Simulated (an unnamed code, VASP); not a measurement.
## Two plane-wave programs on Ge

```
Ge
1.0
     3.02281   -6.30214    0.00000
     3.02281    6.30214    0.00000
     0.00000    0.00000    4.06435
Ge
6
Direct
  0.01123 0.40189 0.75000
  0.40189 0.01123 0.25000
  0.59811 0.98877 0.75000
  0.98877 0.59811 0.25000
  0.44439 0.55561 0.75000
  0.55561 0.44439 0.25000
```

Alike in both runs: functional PBE; k mesh 8 × 8 × 10; occupations gaussian, width 0.01 eV; no spin polarisation.

The unnamed code relaxed the structure, and its values are those at the end. VASP's run is a single point on that final structure, the one shown.

```csv
,VASP,unnamed code
version,VASP 6.6.1,unnamed code
potentials or method,"VASP PAW PBE potentials, release 64 (Ge_d)","scalar-relativistic, plane waves, PAW"
plane-wave cutoff (eV),500,420
valence electrons in the cell,84,84
```

```tsv
	VASP	unnamed code	unnamed code less VASP
gap on the k mesh at the Fermi level (eV)	0.05	0.05	-0.004
least direct gap on the mesh (eV)	0.05	0.05	-0.004
pressure (GPa)	-0.1	0.0	+0.08
```

Cost of the runs:

|  | unnamed code | VASP |
| --- | --- | --- |
| wall time | 298 s | not given |
| run on | 1 thread | 1 core |
| processor | Arm Neoverse V1 | Intel Xeon Platinum 8259CL (Skylake/Cascade Lake) |
| launch command | `dft run input.yaml --threads 1 --pin off --max-ram 2560MiB --backend cpu --events-out ev --progress --plain --runs-dir out` | `mpirun -np 1 vasp_std > vasp.out` |

Each run was timed once on a host shared with other jobs, which can slow it. The unnamed code's time covers its whole relaxation, of 5 steps. The unnamed code was a development build. These times show the scale of the cost.
